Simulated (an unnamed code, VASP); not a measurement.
## Two plane-wave programs on GaN

```
Ga N
1.0
     3.18258    0.00000    0.00000
     0.00000    5.18543    0.00000
     0.00000    0.00000   24.18731
Ga N
8 8
Direct
  0.00000 0.00081 0.31008
  0.50000 0.50081 0.34806
  0.50000 0.00081 0.42403
  0.00000 0.50081 0.46202
  0.00000 0.00081 0.53798
  0.50000 0.50081 0.57597
  0.50000 0.00081 0.65194
  0.00000 0.50081 0.68992
  0.00000 0.62419 0.31008
  0.50000 0.12419 0.34806
  0.50000 0.62419 0.42403
  0.00000 0.12419 0.46202
  0.00000 0.62419 0.53798
  0.50000 0.12419 0.57597
  0.50000 0.62419 0.65194
  0.00000 0.12419 0.68992
```

Alike in both runs: task single point; functional PBEsol; k mesh 8 × 5 × 1; occupations gaussian, width 0.05 eV; no spin polarisation.

|  | VASP | unnamed code |
| --- | --- | --- |
| version | VASP 6.6.1 | unnamed code |
| potentials or method | VASP PAW PBE potentials, release 64 (Ga_d, N) | scalar-relativistic, plane waves, PAW |
| plane-wave cutoff (eV) | 520 | 420 |
| valence electrons in the cell | 144 | 144 |

```csv
,VASP,unnamed code,unnamed code less VASP
gap on the k mesh at the Fermi level (eV),0.49,0.50,+0.006
least direct gap on the mesh (eV),0.49,0.50,+0.006
rms of the force components (eV/Å),0.751,0.749,-0.0018
```

VASP's potentials were made for PBE, not for PBEsol. With one functional, cell and mesh, what is left measures potentials, basis and numerics. The unnamed code's warnings: xc potential rough in thin density.

Time and hardware:

- unnamed code: 47 s of wall time on 2 threads of an Arm Neoverse V1, started by `dft run input.yaml --threads 2 --pin off --max-ram 5120MiB --backend cpu --events-out ev --progress --plain --runs-dir out`.

Each time is that of a single run on a shared host, so it is rough. A run may also have computed things that aren't shown. The unnamed code was a development build.
